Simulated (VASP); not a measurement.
## P2OsRh2: single point with r2SCAN

The system is P2OsRh2.

```
P Rh Os
1.0
     5.62068    0.22463   -0.02301
    -0.44133    5.05642   -0.06274
     0.68294    1.00452    4.75824
P Rh Os
4 4 2
Direct
  0.44930 0.01112 0.52264
  0.53858 0.63616 0.40492
  0.36969 0.20715 0.10327
  0.19736 0.44137 0.38539
  0.69250 0.30582 0.72937
  0.84169 0.22529 0.23412
  0.92531 0.76022 0.49083
  0.10072 0.11735 0.79874
  0.58451 0.74030 0.90886
  0.13159 0.60571 0.92235
```

```
Program             : VASP 6.6.1
Task                : single point
Functional          : r2SCAN
Potentials or basis : VASP PAW PBE potentials, release 64 (P, Rh_pv, Os)
Cutoff              : 520 eV
k mesh              : 3 × 4 × 4, shifted
Occupations         : fermi-dirac, width 0.1 eV
Spin                : no spin polarisation
```

```json
{
 "Pressure": "12.3 GPa",
 "Largest force": "3.273 eV/Å",
 "Band gap on the k mesh": "zero (bands 48 and 49 overlap by 0.05 eV)"
}
```

Forces in eV/Å, atoms in the order of the input:
```
P    0.416  0.311  1.159
P    1.600 -0.001 -0.999
P    0.496 -0.466 -2.663
P   -2.871  1.078  1.142
Rh  -1.343 -1.045  1.213
Rh  -1.032  0.173  0.575
Rh   0.720  0.297 -1.756
Rh   0.917 -0.912 -0.523
Os   0.573  0.458  0.788
Os   0.524  0.106  1.063
```

Stress tensor (GPa, compression positive):
```
10.15 -4.17 -5.01
-4.17 13.80  0.59
-5.01  0.59 13.04
```

Levels at points of the mesh, in eV from the Fermi level:
```
           k point  band 46  band 47  band 48  band 49  band 50  band 51
(0.00, 0.00, 0.12)    -0.59    -0.43    -0.06     0.14     0.37     0.83
```

Run time: 7.4 min on 1 thread of Intel(R) Xeon(R) 6975P-C (Granite Rapids) (shared host), peak memory 0.36 GiB.

Caveat: the k points lie up to 0.38 Å⁻¹ apart; the PAW data sets were made with another functional, which shifts forces and pressure a little; spin-orbit coupling is left out, which moves the levels of the heavy elements.
